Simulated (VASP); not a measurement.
Input of a VASP 6.6.1 run:

The input INCAR:

```
SYSTEM = LaB
PREC     = Accurate       ! precision mode
ENCUT    = 500            ! plane-wave cutoff, eV
EDIFF    = 1E-7           ! SCF threshold, eV
ISMEAR   = 0              ! smearing method
SIGMA    = 0.1            ! smearing width, eV
LREAL    = .False.        ! projectors in reciprocal space
LASPH    = .True.         ! aspherical terms in the spheres
NELM     = 200            ! most SCF steps
ALGO     = Normal         ! electronic algorithm
ISIF     = 3              ! what is computed and relaxed
LWAVE    = .False.        ! write WAVECAR
LCHARG   = .False.        ! write CHGCAR
GGA      = PE             ! functional
IBRION   = 2              ! ionic algorithm
NSW      = 90             ! ionic steps
EDIFFG   = -0.04          ! ionic threshold
GGA_COMPAT= .False.      
NELMIN   = 4            
LMAXMIX  = 6              ! l up to which the mixer works
```

KPOINTS

```
Automatic mesh
0
Gamma
  6 6 6
  0 0 0
```

Contents of POSCAR:

```
LaB
1.0
    0.0000000000      2.7630314200      2.7630314200
    2.7630314200      0.0000000000      2.7630314200
    2.7630314200      2.7630314200      0.0000000000
La B
1 1
Direct
    0.0000000000      0.0000000000      0.0000000000
    0.5000000000      0.5000000000      0.5000000000
```

Potentials or basis: VASP PAW PBE potentials, release 64 (La, B).

Launch:

```bash
$ cat potpaw_PBE.64/La/POTCAR potpaw_PBE.64/B/POTCAR > POTCAR
$ mpirun -np 1 vasp_std > vasp.out
```

(1) Estimate the relaxed volume.

(2) Estimate the band gap on the k mesh.

(3) Estimate the relaxed cell.

(4) What does it give for the space group after relaxing (to 0.1 Å)?

Answers

(1) 22.68 Å³/atom.

(2) zero (bands 7 and 8 overlap by 1.95 eV).

(3) a = 4.003 Å, b = 4.003 Å, c = 4.003 Å, α = 60.00°, β = 60.00°, γ = 60.00°.

(4) Fm-3m (No. 225).

Caveat: spin-orbit coupling is left out, which moves the levels of the heavy elements.

Timing: the PBE cell relaxation behind this (2 atoms in its input) took 37 s of wall time on one MPI rank of Intel Xeon (Emerald Rapids). The host was shared, so the time is rough.
